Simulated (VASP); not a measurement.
# CaO in VASP: single point with PBE

Aim: the single point of CaO with PBE.

Program: VASP 6.6.1. These are calculated values, not measurements. Logs are shortened: lines on timing, memory, paths and dates and some standing lists are left out, and cuts for length are marked.

### 1 The cell of the first run

The cell holds a slab with vacuum, 6 atoms: a = 3.416 Å, b = 3.416 Å, c = 23.623 Å, α = 90.00°, β = 90.00°, γ = 90.00°.

### 2 Single point, PBE

Contents of INCAR:

```
ALGO = Normal
DIPOL = 0.5 0.5 0.357
EDIFF = 1E-6
ENCUT = 520
GGA = PE
GGA_COMPAT = F
IDIPOL = 3
ISIF = 2
ISMEAR = 0
LASPH = T
LCHARG = F
LDIPOL = T
LREAL = F
LWAVE = F
NBANDS = 33
NELM = 120
NELMDL = -8
PREC = Accurate
SIGMA = 0.05
```

Contents of KPOINTS:

```
k-points
0
Gamma
  10 10 1
```

Contents of POSCAR:

```
CaO
1.0
    3.4158420528      0.0000000000      0.0000000000
    0.0000000000      3.4158420528      0.0000000000
    0.0000000000      0.0000000000     23.6232286961
Ca O
3 3
Direct
    0.0000000000      0.0000000000      0.2552307223
    0.5000000000      0.5000000000      0.3560610178
    0.0000000000      0.0000000000      0.4584287769
    0.5000000000      0.5000000000      0.2570654487
    0.0000000000      0.0000000000      0.3556788984
    0.5000000000      0.5000000000      0.4613593981
```

Potentials or basis: VASP PAW PBE potentials, release 64 (Ca_sv, O).

The run is started by

```console
cat potpaw_PBE.64/Ca_sv/POTCAR potpaw_PBE.64/O/POTCAR > POTCAR
mpirun -np 1 vasp_std > vasp.out
```

OUTCAR:

```text
EDIFF = 1E-6
   ENCUT = 520
   GGA = PE
   ISIF = 2
   ISMEAR = 0
   LASPH = T
   LREAL = F
   NELM = 120
   NELMDL = -8
   PREC = Accurate

 ion  position               nearest neighbor table
   1  0.000  0.000  0.255-   5 2.37   4 2.42   4 2.42   4 2.42   4 2.42
   2  0.500  0.500  0.356-   4 2.34   5 2.42   5 2.42   5 2.42   5 2.42   6 2.49
   3  0.000  0.000  0.458-   6 2.42   6 2.42   6 2.42   6 2.42   5 2.43
   4  0.500  0.500  0.257-   2 2.34   1 2.42   1 2.42   1 2.42   1 2.42
   5  0.000  0.000  0.356-   1 2.37   2 2.42   2 2.42   2 2.42   2 2.42   3 2.43
   6  0.500  0.500  0.461-   3 2.42   3 2.42   3 2.42   3 2.42   2 2.49

  LATTYP: Found a simple tetragonal cell.
 ALAT       =     3.4158420528
 C/A-ratio  =     6.9157848434

  Lattice vectors:

 A1 = (   3.4158420528,   0.0000000000,   0.0000000000)
 A2 = (   0.0000000000,   3.4158420528,   0.0000000000)
 A3 = (   0.0000000000,   0.0000000000,  23.6232286961)

Analysis of symmetry for initial positions (statically):
=====================================================================
 Subroutine PRICEL returns:
 Original cell was already a primitive cell.

 Routine SETGRP: Setting up the symmetry group for a
 simple tetragonal supercell.

 Subroutine GETGRP returns: Found  8 space group operations
 (whereof  8 operations were pure point group operations)
 out of a pool of 16 trial point group operations.

The static configuration has the point symmetry C_4v.

Analysis of symmetry for dynamics (positions and initial velocities):
=====================================================================
 Subroutine PRICEL returns:
 Original cell was already a primitive cell.

 Routine SETGRP: Setting up the symmetry group for a
 simple tetragonal supercell.

 Subroutine GETGRP returns: Found  8 space group operations
 (whereof  8 operations were pure point group operations)
 out of a pool of 16 trial point group operations.

The dynamic configuration has the point symmetry C_4v.

 Subroutine INISYM returns: Found  8 space group operations
 (whereof  8 operations are pure point group operations),
 and found     1 'primitive' translations

----------------------------------------------------------------------------------------

                                     Primitive cell

  volume of cell :     275.6353
[... 93 lines left out ...]
   EDIFF  = 0.1E-05   stopping-criterion for ELM
   LREAL  =      F    real-space projection
[... 7 lines left out ...]
   TEBEG  =    0.0;   TEEND  =   0.0 temperature during run
   PSTRESS=    0.0 pullay stress
   NELECT =      48.0000    total number of electrons
   NUPDOWN=      -1.0000    fix difference up-down
   EMIN   =  10.00;   EMAX   =-10.00  energy-range for DOS
   EFERMI =   0.00;   METHOD = LEGACY
   ISMEAR =     0;   SIGMA  =   0.05  broadening in eV -4-tet -1-fermi 0-gaus
   EFERMI_NEDOS =   21; number of points for ismear=-14 and -15
   IALGO  =     38    algorithm
   IMIX   =      4    mixing-type and parameters
     AMIX     =   0.40;   BMIX     =  1.00
     AMIX_MAG =   1.60;   BMIX_MAG =  1.00
  volume/ion in A,a.u.               =      45.94       310.01
  Fermi-wavevector in a.u.,A,eV,Ry     =   0.914205  1.727597 11.371354  0.835771
  Thomas-Fermi vector in A             =   2.038805
   LORBIT       =      0    0 simple, 1 ext, 2 COOP (PROOUT), +10 PAW based schemes
   GGA     = PE    functional components
   LHFCALC =     F    Hartree Fock is set to
   AEXX    =    0.0000 exact exchange contribution
   IVDW    =     0    specifies the selected vdW correction
   LEPSILON=     F    determine dielectric tensor
   LRPA    =     F    only Hartree local field effects (RPA)
 non-spin polarized calculation
 Gauss-broadening in eV      SIGMA  =   0.05
  energy-cutoff  :      520.00
  volume of cell :      275.64
 maximum number of plane-waves:      7455
 NGX is ok and might be reduce to    28
   NGX = 13   NGY = 13   NGZ = 87

 dipolmoment           0.000000      0.000000     -0.000002 electrons x Angstroem

 number of electron      47.9999991 magnetization

 dipolmoment           0.000000      0.000000      0.057681 electrons x Angstroem

 Free energy of the ion-electron system (eV)
  ---------------------------------------------------
  ext. energy  EPLUGINS =         0.00000000
  ---------------------------------------------------
  free energy    TOTEN  =       -37.44965506 eV

  energy without entropy =      -37.44965506  energy(sigma->0) =      -37.44965506

 E-fermi :  -1.5841     XC(G=0):  -3.7944

 val. band max:       -1.9274329752   @ k =   0.0000   0.0000   0.0000
 cond. band min:       0.4852944436   @ k =   0.0000   0.0000   0.0000
 fundamental gap:      2.4127274188
 Fermi energy:        -1.5840759500

 k-point     1 :       0.0000    0.0000    0.0000
  band No.  band energies     occupation
      1     -40.5221      2.00000
      2     -40.1660      2.00000
      3     -39.8670      2.00000
      4     -21.8090      2.00000
      5     -21.4622      2.00000
      6     -21.3874      2.00000
[... 745 lines left out ...]
     32       5.4714      0.00000
     33       5.5232      0.00000

------------------------ aborting loop because EDIFF is reached ----------------------------------------

 vacuum level on the upper side and lower side of the slab       (xc-potential included)         0.275        -0.595

  FORCE on cell =-STRESS in cart. coord.  units (eV):
  Direction    XX          YY          ZZ          XY          YZ          ZX
  --------------------------------------------------------------------------------------
  -------------------------------------------------------------------------------------
  Total       -2.7885075     -2.7885075     -0.6076693      0.0000000      0.0000000     -0.0000000
  in kB      -16.2086774    -16.2086774     -3.5321819      0.0000000      0.0000000     -0.0000000
  external PRESSURE =     -11.9831789 kB  Pullay stress =       0.0000000 kB

 VOLUME and BASIS-vectors are now :
 -----------------------------------------------------------------------------
  energy-cutoff  :      520.00
  volume of cell :      275.64
      direct lattice vectors                 reciprocal lattice vectors
     3.415842053  0.000000000  0.000000000     0.292753583  0.000000000  0.000000000
     0.000000000  3.415842053  0.000000000     0.000000000  0.292753583  0.000000000
     0.000000000  0.000000000 23.623228696     0.000000000  0.000000000  0.042331216

 POSITION                                       TOTAL-FORCE (eV/Angst)
 -----------------------------------------------------------------------------------
      0.00000      0.00000      6.02937         0.000000      0.000000      0.141945
      1.70792      1.70792      8.41131         0.000000      0.000000      0.325228
      0.00000      0.00000     10.82957        -0.000000      0.000000      0.351622
      1.70792      1.70792      6.07272         0.000000     -0.000000     -0.234505
      0.00000      0.00000      8.40228        -0.000000      0.000000      0.050469
      1.70792      1.70792     10.89880         0.000000     -0.000000     -0.634759
 -----------------------------------------------------------------------------------
    total drift:                                0.000000      0.000000     -0.000093

  FREE ENERGIE OF THE ION-ELECTRON SYSTEM (eV)
  ---------------------------------------------------
  free  energy   TOTEN  =       -37.4496550617 eV

  energy  without entropy=      -37.4496550617  energy(sigma->0) =      -37.44965506

 vacuum level on the upper side and lower side of the slab         2.344         1.455
```

stdout:

```text
POSCAR found type information on POSCAR CaO
 POSCAR found :  2 types and       6 ions
 scaLAPACK will be used
 LDA part: xc-table for (Slater+PW92), standard interpolation
 POSCAR, INCAR and KPOINTS ok, starting setup
 FFT: planning ... GRIDC
 FFT: planning ... GRID_SOFT
 FFT: planning ... GRID
 WAVECAR not read
 entering main loop
```

Run time: 6.9 min. Hardware: 1 thread of Intel Xeon 8481C, shared host; peak memory 0.45 GiB.

What came out:

```yaml
Free_energy: -37.4497 eV
Largest_force: 0.635 eV/Å
Band_gap_on_the_k_mesh: 2.41 eV
```

Forces in eV/Å, atoms in the order of the input:
```
Ca   0.000  0.000  0.142
Ca   0.000  0.000  0.325
Ca   0.000  0.000  0.352
O    0.000  0.000 -0.235
O    0.000  0.000  0.050
O    0.000  0.000 -0.635
```
